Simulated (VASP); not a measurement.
## Br: single point with LDA

Br:

```
Br
1.0
     4.34783    0.00000    0.00000
     0.00000    4.34783    0.00000
     0.00000    0.00000    4.34783
Br
3
Direct
  0.50000 0.00000 0.00000
  0.00000 0.50000 0.00000
  0.00000 0.00000 0.50000
```

| Quantity | Value |
| --- | --- |
| Program | VASP 6.6.1 |
| Task | single point |
| Functional | LDA |
| Potentials or basis | VASP PAW LDA potentials, release 64 (Br) |
| Cutoff | 500 eV |
| k mesh | 4 × 4 × 4 |
| Occupations | fermi-dirac, width 0.15 eV |
| Spin | no spin polarisation |
| Dipole correction | no |
| Further INCAR settings | ALGO = Normal; EDIFF = 1e-06; NBANDS = 18 |

- Pressure: 1.1 GPa
- Band gap on the k mesh: zero (an odd number of electrons rules out a gap without spin polarisation)

Levels at points of the mesh, in eV from the Fermi level:
```
           k point  band 7  band 8  band 9  band 10  band 11  band 12  band 13  band 14
(0.00, 0.00, 0.00)   -1.14   -1.14   -1.14     0.49     0.49     0.49     3.97     7.38
(0.50, 0.00, 0.00)   -2.43   -2.23   -2.23    -1.85    -0.02    -0.02     6.80     7.73
(0.50, 0.50, 0.00)   -2.29   -2.29   -2.13    -2.13     0.41     0.79     7.57     8.21
(0.50, 0.50, 0.50)   -4.61    0.49    0.49     0.83     0.83     0.83     4.43     9.54
```

It took 5.7 s on 1 thread of Intel(R) Xeon(R) Platinum 8375C CPU @ 2.90GHz (Ice Lake), on a shared host, peak memory 0.15 GiB.

Caveat: the k points lie up to 0.36 Å⁻¹ apart, too coarse for converged energies and pressures of a metal; an odd number of electrons without spin polarisation forces a metal; a magnetic or distorted state may lie lower.
